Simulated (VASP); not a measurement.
# NaI (P1) in VASP: relaxation of cell and atoms with PBE

Aim: the relaxation of cell and atoms of NaI with PBE.

All numbers are computed with VASP 6.6.1; they aren't measurements. Logs are shortened: lines on timing, memory, paths and dates and some standing lists are left out, and cuts for length are marked.

## 1. The cell of the first run

The typed cell holds 8 atoms: a = 4.664 Å, b = 7.847 Å, c = 7.905 Å, α = 109.04°, β = 91.69°, γ = 89.09°.

## 2. Relaxation of cell and atoms, PBE

Contents of INCAR:

```
ALGO = Normal
EDIFF = 1E-6
EDIFFG = -0.025
ENCUT = 600
GGA = PE
IBRION = 2
ISIF = 3
ISMEAR = 0
LASPH = T
LCHARG = F
LREAL = F
LWAVE = F
NELM = 80
NSW = 80
PREC = Accurate
SIGMA = 0.1
```

Contents of KPOINTS:

```
k-points
0
Gamma
  4 2 2
```

Contents of POSCAR:

```
NaI
1.0
    3.2785313921      3.3173163750      0.0641266448
    3.2598520751     -3.1703837684      6.3954344883
    3.1664119150     -3.3334501876     -6.4302476179
Na I
4 4
Direct
    0.4820933110      1.0075483813      0.5060180732
   -0.0044880012      0.4929841739      0.4838800356
    0.0056206559     -0.0023178462      0.0034301300
    0.5110577404      0.5056866421     -0.0063037419
   -0.0061028866      0.2527278620      0.7585461301
    0.5106825376      0.7485246722      0.7558863401
    0.4875170366      0.2470175959      0.2429861209
    0.0136196063      0.7478285186      0.2555569121
```

Potentials or basis: VASP PAW PBE potentials, release 64 (Na_pv, I).

Run with:

```sh
$ cat potpaw_PBE.64/Na_pv/POTCAR potpaw_PBE.64/I/POTCAR > POTCAR
$ mpirun -np 1 vasp_std > vasp.out
```

OUTCAR:

```text
EDIFF = 1E-6
   EDIFFG = -0.025
   ENCUT = 600
   GGA = PE
   IBRION = 2
   ISIF = 3
   ISMEAR = 0
   LASPH = T
   LREAL = F
   NELM = 80
   NSW = 80
   PREC = Accurate

 ion  position               nearest neighbor table
   1  0.482  0.008  0.506-   8 3.18
   2  0.996  0.493  0.484-   8 3.10
   3  0.006  0.998  0.003-   7 3.15
   4  0.511  0.506  0.994-   6 3.08
   5  0.994  0.253  0.759-
   6  0.511  0.749  0.756-   4 3.08
   7  0.488  0.247  0.243-   3 3.15
   8  0.014  0.748  0.256-   2 3.10   1 3.18

  LATTYP: Found a triclinic cell.
 ALAT       =     4.6644901380
 B/A-ratio  =     2.5929816362
 C/A-ratio  =     2.1898616243
 COS(alpha) =     0.0046232997
 COS(beta)  =     0.4459710863
 COS(gamma) =     0.7610236948

  Lattice vectors:

 A1 = (  -3.2785313921,  -3.3173163750,  -0.0641266448)
 A2 = (  -3.2972107091,  -9.8050165184,   6.2671811987)
 A3 = (  -9.7047953822,   3.1865175810,  -0.0293135152)

Analysis of symmetry for initial positions (statically):
=====================================================================
 Subroutine PRICEL returns:
 Original cell was already a primitive cell.

 Routine SETGRP: Setting up the symmetry group for a
 triclinic supercell.

 Subroutine GETGRP returns: Found  1 space group operations
 (whereof  1 operations were pure point group operations)
 out of a pool of  2 trial point group operations.

The static configuration has the point symmetry C_1 .

Analysis of symmetry for dynamics (positions and initial velocities):
=====================================================================
 Subroutine PRICEL returns:
 Original cell was already a primitive cell.

 Routine SETGRP: Setting up the symmetry group for a
 triclinic supercell.

 Subroutine GETGRP returns: Found  1 space group operations
 (whereof  1 operations were pure point group operations)
 out of a pool of  2 trial point group operations.

The dynamic configuration has the point symmetry C_1 .

 Subroutine INISYM returns: Found  1 space group operations
 (whereof  1 operations are pure point group operations),
 and found     1 'primitive' translations

----------------------------------------------------------------------------------------

                                     Primitive cell

  volume of cell :     273.3928

  direct lattice vectors                    reciprocal lattice vectors
     3.278531392  3.317316375  0.064126645     0.152546868  0.150743679 -0.003027928
     3.259852075 -3.170383768  6.395434488     0.077241987 -0.077854356  0.078395669
     3.166411915 -3.333450188 -6.430247618     0.078345099 -0.075929540 -0.077573965

  length of vectors
     4.664490138  7.847263923  7.904817455     0.214483967  0.134809147  0.133869226

  position of ions in fractional coordinates (direct lattice)
     0.482093311  0.007548381  0.506018073
     0.995511999  0.492984174  0.483880036
     0.005620656  0.997682154  0.003430130
     0.511057740  0.505686642  0.993696258
     0.993897113  0.252727862  0.758546130
     0.510682538  0.748524672  0.755886340
     0.487517037  0.247017596  0.242986121
     0.013619606  0.747828519  0.255556912

  ion indices of the primitive-cell ions
   primitive index   ion index
                 1           1
                 2           2
                 3           3
                 4           4
                 5           5
                 6           6
                 7           7
                 8           8

----------------------------------------------------------------------------------------

 KPOINTS: k-points

Automatic generation of k-mesh.
 Grid dimensions read from file:
 generate k-points for:    4    2    2

 Generating k-lattice:

  Cartesian coordinates                     Fractional coordinates (reciprocal lattice)
     0.038136717  0.037685920 -0.000756982     0.250000000 -0.000000000 -0.000000000
     0.038620993 -0.038927178  0.039197834     0.000000000  0.500000000  0.000000000
     0.039172549 -0.037964770 -0.038786983     0.000000000  0.000000000  0.500000000

  Length of vectors
     0.053620992  0.067404573  0.066934613

  Shift w.r.t. Gamma in fractional coordinates (k-lattice)
     0.000000000  0.000000000  0.000000000

 Subroutine IBZKPT returns following result:
 ===========================================

 Found     12 irreducible k-points:

 Following reciprocal coordinates:
            Coordinates               Weight
  0.000000  0.000000  0.000000      1.000000
  0.250000  0.000000 -0.000000      2.000000
  0.500000  0.000000 -0.000000      1.000000
  0.000000  0.500000 -0.000000      1.000000
  0.250000  0.500000 -0.000000      2.000000
  0.500000  0.500000 -0.000000      1.000000
 -0.000000  0.000000  0.500000      1.000000
  0.250000  0.000000  0.500000      2.000000
  0.500000  0.000000  0.500000      1.000000
 -0.000000  0.500000  0.500000      1.000000
  0.250000  0.500000  0.500000      2.000000
  0.500000  0.500000  0.500000      1.000000
   k-points           NKPTS =     12   k-points in BZ     NKDIM =     12   number of bands    NBANDS=     33
   number of dos      NEDOS =    301   number of ions     NIONS =      8
   total plane-waves  NPLWV = 163840
   dimension x,y,z NGX =    40 NGY =   64 NGZ =   64
   dimension x,y,z NGXF=    80 NGYF=  128 NGZF=  128
   ions per type =               4   4
   NGX,Y,Z   is equivalent  to a cutoff of  14.26, 13.56, 13.46 a.u.
   NGXF,Y,Z  is equivalent  to a cutoff of  28.51, 27.12, 26.92 a.u.
 SYSTEM =  unknown system
   PREC   = accura    normal or accurate (medium, high low for compatibility)
   ISTART =      0    job   : 0-new  1-cont  2-samecut
   ICHARG =      2    charge: 1-file 2-atom 10-const
   ISPIN  =      1    spin polarized calculation?
   LNONCOLLINEAR =      F non collinear calculations
   LSORBIT =      F    spin-orbit coupling
   LASPH  =      T    aspherical Exc in radial PAW
   ENCUT  =  600.0 eV  44.10 Ry    6.64 a.u.   9.32 15.67 15.79*2*pi/ulx,y,z
   NELM   =     80;   NELMIN=  2; NELMDL= -5     # of ELM steps
   EDIFF  = 0.1E-05   stopping-criterion for ELM
   LREAL  =      F    real-space projection
   EDIFFG = -.3E-01   stopping-criterion for IOM
   NSW    =     80    number of steps for IOM
   IBRION =      2    ionic relax: 0-MD 1-quasi-New 2-CG
   NFREE  =      1    steps in history (QN), initial steepest desc. (CG)
   ISIF   =      3    stress and relaxation
   ISYM   =      2    0-nonsym 1-usesym 2-fastsym
   POTIM  = 0.5000    time-step for ionic-motion
   TEBEG  =    0.0;   TEEND  =   0.0 temperature during run
   PSTRESS=    0.0 pullay stress
   NELECT =      56.0000    total number of electrons
   NUPDOWN=      -1.0000    fix difference up-down
   EMIN   =  10.00;   EMAX   =-10.00  energy-range for DOS
   EFERMI =   0.00;   METHOD = LEGACY
   ISMEAR =     0;   SIGMA  =   0.10  broadening in eV -4-tet -1-fermi 0-gaus
   EFERMI_NEDOS =   21; number of points for ismear=-14 and -15
   IALGO  =     38    algorithm
   IMIX   =      4    mixing-type and parameters
     AMIX     =   0.40;   BMIX     =  1.00
     AMIX_MAG =   1.60;   BMIX_MAG =  1.00
  volume/ion in A,a.u.               =      34.17       230.62
  Fermi-wavevector in a.u.,A,eV,Ry     =   0.965032  1.823646 12.670932  0.931287
  Thomas-Fermi vector in A             =   2.094714
   LORBIT       =      0    0 simple, 1 ext, 2 COOP (PROOUT), +10 PAW based schemes
   GGA     = PE    functional components
   LHFCALC =     F    Hartree Fock is set to
   AEXX    =    0.0000 exact exchange contribution
   IVDW    =     0    specifies the selected vdW correction
   LEPSILON=     F    determine dielectric tensor
   LRPA    =     F    only Hartree local field effects (RPA)
 conjugate gradient relaxation of ions
 non-spin polarized calculation
 Gauss-broadening in eV      SIGMA  =   0.10
  energy-cutoff  :      600.00
  volume of cell :      273.39
 maximum number of plane-waves:      9151
 NGX is ok and might be reduce to    40

--------------------------------------- Ionic step        1  -------------------------------------------

 number of electron      56.0000002 magnetization

 Free energy of the ion-electron system (eV)
  ---------------------------------------------------
  ext. energy  EPLUGINS =         0.00000000
  ---------------------------------------------------
  free energy    TOTEN  =       -21.48427264 eV

  energy without entropy =      -21.48427264  energy(sigma->0) =      -21.48427264

------------------------ aborting loop because EDIFF is reached ----------------------------------------

  FORCE on cell =-STRESS in cart. coord.  units (eV):
  Direction    XX          YY          ZZ          XY          YZ          ZX
  --------------------------------------------------------------------------------------
  -------------------------------------------------------------------------------------
  Total        0.6728552      0.2329269      1.2378291     -0.2487989     -0.3335640     -0.1665991
  in kB        3.9431668      1.3650329      7.2541110     -1.4580485     -1.9548017     -0.9763288
  external PRESSURE =       4.1874369 kB  Pullay stress =       0.0000000 kB
[... 107 lines left out ...]
  FREE ENERGIE OF THE ION-ELECTRON SYSTEM (eV)
  ---------------------------------------------------
  free  energy   TOTEN  =       -21.5105901223 eV

  energy  without entropy=      -21.5105901223  energy(sigma->0) =      -21.51059012

[... ionic steps 4 to 7 ...]

--------------------------------------- Ionic step        8  -------------------------------------------

 number of electron      56.0000000 magnetization

------------------------ aborting loop because EDIFF is reached ----------------------------------------

  FORCE on cell =-STRESS in cart. coord.  units (eV):
  Direction    XX          YY          ZZ          XY          YZ          ZX
  --------------------------------------------------------------------------------------
  -------------------------------------------------------------------------------------
  Total        0.0523196      0.1676390     -0.0889691      0.0554763      0.0719270      0.0268646
  in kB        0.3006271      0.9632488     -0.5112137      0.3187649      0.4132901      0.1543629
  external PRESSURE =       0.2508874 kB  Pullay stress =       0.0000000 kB
[... 69 lines left out ...]
  energy  without entropy=      -21.5349028458  energy(sigma->0) =      -21.53490285

--------------------------------------- Ionic step       10  -------------------------------------------

 number of electron      56.0000014 magnetization

 Free energy of the ion-electron system (eV)
  ---------------------------------------------------
  ext. energy  EPLUGINS =         0.00000000
  ---------------------------------------------------
  free energy    TOTEN  =       -21.53629682 eV

  energy without entropy =      -21.53629682  energy(sigma->0) =      -21.53629682

 E-fermi :   1.1098     XC(G=0):  -7.5915

 val. band max:        0.6306584207   @ k =   0.0000   0.0000   0.0000
 cond. band min:       4.1867798932   @ k =   0.0000   0.0000   0.0000
 fundamental gap:      3.5561214725
 Fermi energy:         1.1097553963

 k-point     1 :       0.0000    0.0000    0.0000
  band No.  band energies     occupation
      1     -21.8697      2.00000
      2     -21.8691      2.00000
      3     -21.8679      2.00000
      4     -21.8662      2.00000
      5     -21.8651      2.00000
      6     -21.8647      2.00000
[... 456 lines left out ...]
  FREE ENERGIE OF THE ION-ELECTRON SYSTEM (eV)
  ---------------------------------------------------
  free  energy   TOTEN  =       -21.5362968192 eV

  energy  without entropy=      -21.5362968192  energy(sigma->0) =      -21.53629682

 reached required accuracy - stopping structural energy minimisation
```

Run time: 7.7 min. Hardware: 1 thread of Intel Xeon Platinum 8488C (Sapphire Rapids), shared host; peak memory 0.5 GiB.

What came out:

```yaml
Free_energy: -21.5363 eV
Relaxed_volume: 34.86 Å³/atom
Relaxed_cell: a = 4.621 Å, b = 7.998 Å, c = 7.990 Å, α = 109.21°, β = 89.85°, γ = 90.22°
Space_group_after_relaxing_to_0.1_Å: Pmmn (No. 59)
Energy_gained_by_relaxing: 6.5 meV/atom
Ionic_steps: 10
Pressure_after_relaxing: 0.0 GPa
Largest_force_after_relaxing: 0.024 eV/Å
Band_gap_on_the_k_mesh: 3.56 eV
```

Forces on the atoms (eV/Å):
```
Na  -0.004  0.019  0.013
Na   0.011  0.005  0.003
Na   0.008 -0.009  0.020
Na  -0.012 -0.003 -0.014
I    0.014  0.001 -0.015
I   -0.002 -0.018 -0.014
I   -0.001  0.001  0.008
I   -0.013  0.004 -0.002
```

Step by step:
```csv
step,energy change (eV),largest force (eV/Å),pressure (GPa),volume (Å³)
1,0.0000,0.1540,0.42,273.39
2,-0.0165,0.1299,0.18,276.94
3,-0.0263,0.0804,-0.40,287.62
4,-0.0291,0.0937,-0.22,284.30
5,-0.0359,0.0834,-0.17,282.89
6,-0.0442,0.0625,-0.02,279.89
7,-0.0451,0.0611,0.05,278.46
8,-0.0478,0.0503,0.03,278.83
9,-0.0506,0.0302,-0.04,279.78
10,-0.0520,0.0237,0.01,278.85
```

Final structure:
```
Na I
1.0
     3.26580    3.26921   -0.00865
     3.26533   -3.28812    6.51893
     3.27873   -3.26371   -6.51425
Na I
4 4
Direct
  0.49695 0.00305 0.50412
  0.99784 0.49712 0.49721
  0.00096 0.99605 0.99903
  0.50269 0.50325 0.00121
  0.99776 0.25163 0.75063
  0.50272 0.74880 0.74732
  0.49923 0.24834 0.24859
  0.00183 0.75176 0.25190
```

Caveat: the k points lie up to 0.42 Å⁻¹ apart in the final cell; spin-orbit coupling is left out, which moves the levels of the heavy elements.
